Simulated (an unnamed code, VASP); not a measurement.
## One calculation of Si7Ge, two programs

Contents of INCAR:

```
PREC     = Accurate       # precision mode
ENCUT    = 520            # plane-wave cutoff, eV
EDIFF    = 1E-7           # SCF threshold, eV
ISMEAR   = 0              # smearing method
SIGMA    = 0.03           # smearing width, eV
LREAL    = F              # projectors in reciprocal space
LASPH    = T              # aspherical terms in the spheres
NELM     = 100            # most SCF steps
ALGO     = Normal         # electronic algorithm
ISIF     = 2              # what is computed and relaxed
LWAVE    = F              # write WAVECAR
LCHARG   = F              # write CHGCAR
GGA      = PS             # functional
NBANDS   = 31             # bands
```

Contents of KPOINTS:

```
Automatic mesh
0
Gamma
  6 6 6
```

The input POSCAR:

```
Si7Ge
1.0
    5.4591768144      0.0000000000      0.0000000000
    0.0000000000      5.4591768144      0.0000000000
    0.0000000000      0.0000000000      5.4591768144
Si Ge
7 1
Direct
    0.2525976817      0.2525976817      0.2525976817
    0.0000000000      0.5000000000      0.5000000000
    0.5000000000      0.5000000000      0.0000000000
    0.5000000000      0.0000000000      0.5000000000
    0.7474023183      0.2525976817      0.7474023183
    0.7474023183      0.7474023183      0.2525976817
    0.2525976817      0.7474023183      0.7474023183
    0.0000000000      0.0000000000      0.0549533401
```

Input for the unnamed code:

```yaml
crystal:
  lattice:
    - [5.4591768144, 0.0, 0.0]
    - [0.0, 5.4591768144, 0.0]
    - [0.0, 0.0, 5.4591768144]
  atoms:
    - { symbol: Si, position: [0.2525976817, 0.2525976817, 0.2525976817] }
    - { symbol: Si, position: [0.0, 0.5, 0.5] }
    - { symbol: Si, position: [0.5, 0.5, 0.0] }
    - { symbol: Si, position: [0.5, 0.0, 0.5] }
    - { symbol: Si, position: [0.7474023183, 0.2525976817, 0.7474023183] }
    - { symbol: Si, position: [0.7474023183, 0.7474023183, 0.2525976817] }
    - { symbol: Si, position: [0.2525976817, 0.7474023183, 0.7474023183] }
    - { symbol: Ge, position: [0.0, 0.0, 0.0549533401] }
basis:
  ecutwfc: 420
kpoints:
  mp_grid: { grid: [6, 6, 6] }
hamiltonian:
  xc: pbesol
scf:
  occupations: { method: gaussian, width: 0.03 }
output:
  forces: true
  stress: true
  eigenvalues: true
```

Alike in both runs: task single point; functional PBEsol; k mesh 6 × 6 × 6; occupations gaussian, width 0.03 eV; no spin polarisation.

|  | VASP | unnamed code |
| --- | --- | --- |
| version | VASP 6.6.1 | unnamed code |
| potentials or method | VASP PAW PBE potentials, release 64 (Si, Ge_d) | scalar-relativistic, plane waves, PAW |
| plane-wave cutoff (eV) | 520 | 420 |
| valence electrons in the cell | 42 | 42 |

The unnamed code gave:

| Item | Value |
| --- | --- |
| gap on the k mesh at the Fermi level (eV) | 0.07 |
| least direct gap on the mesh (eV) | 0.16 |
| pressure (GPa) | 0.8 |
| traceless stress, the component that is largest in VASP (GPa) | 3.11 |
| rms of the force components (eV/Å) | 0.928 |

Q: What did VASP give for the same quantities?

A: gap on the k mesh at the Fermi level (eV): 0.07; least direct gap on the mesh (eV): 0.16; pressure (GPa): 0.8; traceless stress, the component that is largest in VASP (GPa): 3.09; rms of the force components (eV/Å): 0.924.

VASP's potentials were made for PBE, not for PBEsol. Atom by atom the forces differ by 0.005 eV/Å (rms over components). The functional is the same, so the differences come from potentials, cutoffs and numerics.

How long it took:

- unnamed code: 5.5 s of wall time on 2 threads of an Intel Xeon 6975P-C (Granite Rapids), started by `dft run input.yaml --threads 2 --pin off --max-ram 5120MiB --backend cpu --events-out ev --progress --plain --runs-dir out`.

Each run was timed once on a shared host, so it is rough. A time includes anything else that the run computed. The unnamed code was a development build.
